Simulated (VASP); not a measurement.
# BiTe3 (P6/mmm) in VASP: relaxation of cell and atoms with PBE

Aim: the relaxation of cell and atoms of BiTe3 with PBE.

Program: VASP 6.6.1. These are calculated values, not measurements. Logs are shortened: lines on timing, memory, paths and dates and some standing lists are left out, and cuts for length are marked.

**1. The cell of the first run**

It takes space group P6/mmm (No. 191, hexagonal). Conventional cell: a = 5.656 Å, b = 5.656 Å, c = 5.994 Å, α = 90.00°, β = 90.00°, γ = 120.00°. Bi (site symmetry 6/mmm) has 8 Te at 3.00 to 3.27 Å within 3.9 Å. Te (site symmetry -6m2) has 9 Te at 3.27 to 4.43 Å and 3 Bi at 3.27 Å within 4.5 Å. Te (site symmetry 6/mmm) has 2 Bi at 3.00 Å within 3.9 Å.

The cell was generated, and may not be a known phase.

**2. Relaxation of cell and atoms, PBE**

Contents of INCAR:

```
SYSTEM = BiTe3
PREC     = Accurate       ! precision mode
ENCUT    = 600            ! plane-wave cutoff, eV
EDIFF    = 1E-6           ! SCF threshold, eV
ISMEAR   = 0              ! smearing method
SIGMA    = 0.1            ! smearing width, eV
LREAL    = .FALSE.        ! projectors in reciprocal space
LASPH    = .TRUE.         ! aspherical terms in the spheres
NELM     = 80             ! most SCF steps
ALGO     = Normal         ! electronic algorithm
ISIF     = 3              ! what is computed and relaxed
LWAVE    = .FALSE.        ! write WAVECAR
LCHARG   = .FALSE.        ! write CHGCAR
GGA      = PE             ! functional
IBRION   = 2              ! ionic algorithm
NSW      = 100            ! ionic steps
EDIFFG   = -0.01          ! ionic threshold
```

Contents of KPOINTS:

```
Automatic mesh
0
G
  12 12 8
  0 0 0
```

Contents of POSCAR:

```
BiTe3
1.0
    5.6564888229      0.0000000000      0.0000000000
   -2.8282444115      4.8986630169      0.0000000000
    0.0000000000      0.0000000000      5.9940249463
Bi Te
1 3
Direct
    0.0000000000      0.0000000000      0.0000000000
    0.3333333333      0.6666666667      0.0000000000
    0.6666666667      0.3333333333      0.0000000000
    0.0000000000      0.0000000000      0.5000000000
```

Potentials or basis: VASP PAW PBE potentials, release 64 (Bi_d, Te).

Run with:

```console
$ cat potpaw_PBE.64/Bi_d/POTCAR potpaw_PBE.64/Te/POTCAR > POTCAR
$ mpirun -np 1 vasp_std > vasp.out
```

OUTCAR:

```text
SYSTEM = BiTe3
   PREC = Accurate
   ENCUT = 600
   EDIFF = 1E-6
   ISMEAR = 0
   LREAL = .FALSE.
   LASPH = .TRUE.
   NELM = 80
   ISIF = 3
   GGA = PE
   IBRION = 2
   NSW = 100
   EDIFFG = -0.01

 ion  position               nearest neighbor table
   1  0.000  0.000  0.000-   4 3.00   4 3.00   2 3.27   3 3.27   3 3.27   2 3.27   3 3.27   2 3.27

   2  0.333  0.667  0.000-   3 3.27   1 3.27   3 3.27   1 3.27   1 3.27   3 3.27
   3  0.667  0.333  0.000-   2 3.27   1 3.27   2 3.27   1 3.27   1 3.27   2 3.27
   4  0.000  0.000  0.500-   1 3.00   1 3.00

  LATTYP: Found a hexagonal cell.
 ALAT       =     5.6564888229
 C/A-ratio  =     1.0596723752

  Lattice vectors:

 A1 = (   5.6564888229,   0.0000000000,   0.0000000000)
 A2 = (  -2.8282444115,   4.8986630169,   0.0000000000)
 A3 = (   0.0000000000,   0.0000000000,   5.9940249463)

Analysis of symmetry for initial positions (statically):
=====================================================================
 Subroutine PRICEL returns:
 Original cell was already a primitive cell.

 Routine SETGRP: Setting up the symmetry group for a
 hexagonal supercell.

 Subroutine GETGRP returns: Found 24 space group operations
 (whereof 24 operations were pure point group operations)
 out of a pool of 24 trial point group operations.

The static configuration has the point symmetry D_6h.

Analysis of symmetry for dynamics (positions and initial velocities):
=====================================================================
 Subroutine PRICEL returns:
 Original cell was already a primitive cell.

 Routine SETGRP: Setting up the symmetry group for a
 hexagonal supercell.

 Subroutine GETGRP returns: Found 24 space group operations
 (whereof 24 operations were pure point group operations)
 out of a pool of 24 trial point group operations.

The dynamic configuration has the point symmetry D_6h.

 Subroutine INISYM returns: Found 24 space group operations
 (whereof 24 operations are pure point group operations),
 and found     1 'primitive' translations

----------------------------------------------------------------------------------------

                                     Primitive cell

  volume of cell :     166.0898

  direct lattice vectors                    reciprocal lattice vectors
     5.656488823  0.000000000  0.000000000     0.176788116  0.102068666  0.000000000
[... 99 lines left out ...]
   TEBEG  =    0.0;   TEEND  =   0.0 temperature during run
   PSTRESS=    0.0 pullay stress
   NELECT =      33.0000    total number of electrons
   NUPDOWN=      -1.0000    fix difference up-down
   EMIN   =  10.00;   EMAX   =-10.00  energy-range for DOS
   EFERMI =   0.00;   METHOD = LEGACY
   ISMEAR =     0;   SIGMA  =   0.10  broadening in eV -4-tet -1-fermi 0-gaus
   EFERMI_NEDOS =   21; number of points for ismear=-14 and -15
   IALGO  =     38    algorithm
   IMIX   =      4    mixing-type and parameters
     AMIX     =   0.40;   BMIX     =  1.00
     AMIX_MAG =   1.60;   BMIX_MAG =  1.00
  volume/ion in A,a.u.               =      41.52       280.21
  Fermi-wavevector in a.u.,A,eV,Ry     =   0.955282  1.805222 12.416194  0.912565
  Thomas-Fermi vector in A             =   2.084106
   LORBIT       =      0    0 simple, 1 ext, 2 COOP (PROOUT), +10 PAW based schemes
   GGA     = PE    functional components
   LHFCALC =     F    Hartree Fock is set to
   AEXX    =    0.0000 exact exchange contribution
   IVDW    =     0    specifies the selected vdW correction
   LEPSILON=     F    determine dielectric tensor
   LRPA    =     F    only Hartree local field effects (RPA)
 conjugate gradient relaxation of ions
 non-spin polarized calculation
 Gauss-broadening in eV      SIGMA  =   0.10
  energy-cutoff  :      600.00
  volume of cell :      166.09
 maximum number of plane-waves:      5570
 NGX is ok and might be reduce to    48

--------------------------------------- Ionic step        1  -------------------------------------------

 number of electron      33.0000003 magnetization

 Free energy of the ion-electron system (eV)
  ---------------------------------------------------
  ext. energy  EPLUGINS =         0.00000000
  ---------------------------------------------------
  free energy    TOTEN  =       -11.62661631 eV

  energy without entropy =      -11.58246563  energy(sigma->0) =      -11.60454097

------------------------ aborting loop because EDIFF is reached ----------------------------------------

  FORCE on cell =-STRESS in cart. coord.  units (eV):
  Direction    XX          YY          ZZ          XY          YZ          ZX
  --------------------------------------------------------------------------------------
  -------------------------------------------------------------------------------------
  Total        0.1954498      0.1954498      0.1272988     -0.0000000     -0.0000000      0.0000000
  in kB        1.8853967      1.8853967      1.2279820     -0.0000000     -0.0000000      0.0000000
  external PRESSURE =       1.6662585 kB  Pullay stress =       0.0000000 kB
[... 63 lines left out ...]
--------------------------------------- Ionic step        3  -------------------------------------------

 number of electron      33.0000004 magnetization

 Free energy of the ion-electron system (eV)
  ---------------------------------------------------
  ext. energy  EPLUGINS =         0.00000000
  ---------------------------------------------------
  free energy    TOTEN  =       -11.62708815 eV

  energy without entropy =      -11.58242723  energy(sigma->0) =      -11.60475769

 E-fermi :   3.4041     XC(G=0):  -8.1346

 val. band max:        3.4037514358   @ k =   0.2500   0.0000   0.1250
 cond. band min:       3.4044544224   @ k =   0.4167   0.1667   0.5000
 fundamental gap:      0.0007029866
 Fermi energy:         3.4041174801

 k-point     1 :       0.0000    0.0000    0.0000
  band No.  band energies     occupation
      1     -19.7071      2.00000
      2     -19.7071      2.00000
      3     -19.6780      2.00000
      4     -19.6505      2.00000
      5     -19.6505      2.00000
      6      -9.5082      2.00000
[... 541 lines left out ...]
     19       5.0328      0.00000
     20       6.4983      0.00000

 [... further k-points ...]

------------------------ aborting loop because EDIFF is reached ----------------------------------------

  FORCE on cell =-STRESS in cart. coord.  units (eV):
  Direction    XX          YY          ZZ          XY          YZ          ZX
  --------------------------------------------------------------------------------------
  -------------------------------------------------------------------------------------
  Total       -0.0248728     -0.0248728     -0.0062210      0.0000000     -0.0000000      0.0000000
  in kB       -0.2386702     -0.2386702     -0.0596939      0.0000000     -0.0000000      0.0000000
  external PRESSURE =      -0.1790115 kB  Pullay stress =       0.0000000 kB
[... 19 lines left out ...]
  FREE ENERGIE OF THE ION-ELECTRON SYSTEM (eV)
  ---------------------------------------------------
  free  energy   TOTEN  =       -11.6270881530 eV

  energy  without entropy=      -11.5824272318  energy(sigma->0) =      -11.60475769

 reached required accuracy - stopping structural energy minimisation
```

OSZICAR:

```text
N       E                     dE             d eps       ncg     rms          rms(c)
DAV:   1     0.259582046308E+03    0.25958E+03   -0.14624E+04  3800   0.156E+03
DAV:   2     0.980538874026E+01   -0.24978E+03   -0.24388E+03  4680   0.333E+02
[... 23 lines left out ...]
   2 F= -.11627074E+02 E0= -.11604696E+02  d E =-.457706E-03
       N       E                     dE             d eps       ncg     rms          rms(c)
DAV:   1    -0.116272954677E+02   -0.22075E-03   -0.59029E-03  4676   0.920E-01    0.789E-02
DAV:   2    -0.116271278300E+02    0.16764E-03   -0.32809E-04  4528   0.237E-01    0.363E-02
DAV:   3    -0.116270964234E+02    0.31407E-04   -0.11134E-04  4900   0.113E-01    0.164E-02
DAV:   4    -0.116270879042E+02    0.85192E-05   -0.29147E-05  4764   0.420E-02    0.690E-03
DAV:   5    -0.116270881530E+02   -0.24885E-06   -0.41720E-06  3784   0.131E-02
   3 F= -.11627088E+02 E0= -.11604758E+02  d E =-.471846E-03
```

Run time: 6.9 min. Hardware: 1 thread of AMD EPYC 9R45 (Zen 5), shared host; peak memory 0.58 GiB.

Results:

* Free energy: -11.6271 eV
* Relaxed volume: 41.74 Å³/atom
* Relaxed cell: a = 5.668 Å, b = 5.668 Å, c = 6.002 Å, α = 90.00°, β = 90.00°, γ = 120.00°
* Space group after relaxing (to 0.1 Å): P6/mmm (No. 191)
* Energy gained by relaxing: 0.1 meV/atom
* Ionic steps: 3
* Pressure after relaxing: 0.0 GPa
* Band gap on the k mesh: zero (an odd number of electrons rules out a gap without spin polarisation)

Step by step:
```
step  energy change (eV)  largest force (eV/Å)  pressure (GPa)  volume (Å³)
   1              0.0000                0.0000            0.17       166.09
   2             -0.0005                0.0000           -0.03       167.13
   3             -0.0005                0.0000           -0.02       166.97
```

Final structure:
```
CELL_PARAMETERS angstrom
5.66777 0.00000 0.00000
-2.83389 4.90843 0.00000
0.00000 0.00000 6.00181
ATOMIC_POSITIONS crystal
Bi 0.00000 0.00000 0.00000
Te 0.33333 0.66667 0.00000
Te 0.66667 0.33333 0.00000
Te 0.00000 0.00000 0.50000
```

Levels at points of the mesh, in eV from the Fermi level:
```csv
k point,band 13,band 14,band 15,band 16,band 17,band 18,band 19,band 20
"(0.00, 0.00, 0.00)",-3.24,-3.24,-1.20,0.06,0.06,0.29,4.26,4.79
"(0.50, 0.00, 0.00)",-1.51,-1.40,-0.58,-0.43,-0.21,0.85,1.99,2.16
"(0.00, 0.00, 0.50)",-3.04,-2.35,-0.50,-0.50,-0.13,0.17,1.21,4.61
"(0.50, 0.00, 0.50)",-1.00,-0.96,-0.65,0.03,0.30,0.73,0.87,1.63
```

Caveat: spin-orbit coupling is left out, which moves the levels of the heavy elements; an odd number of electrons without spin polarisation forces a metal; a magnetic or distorted state may lie lower.
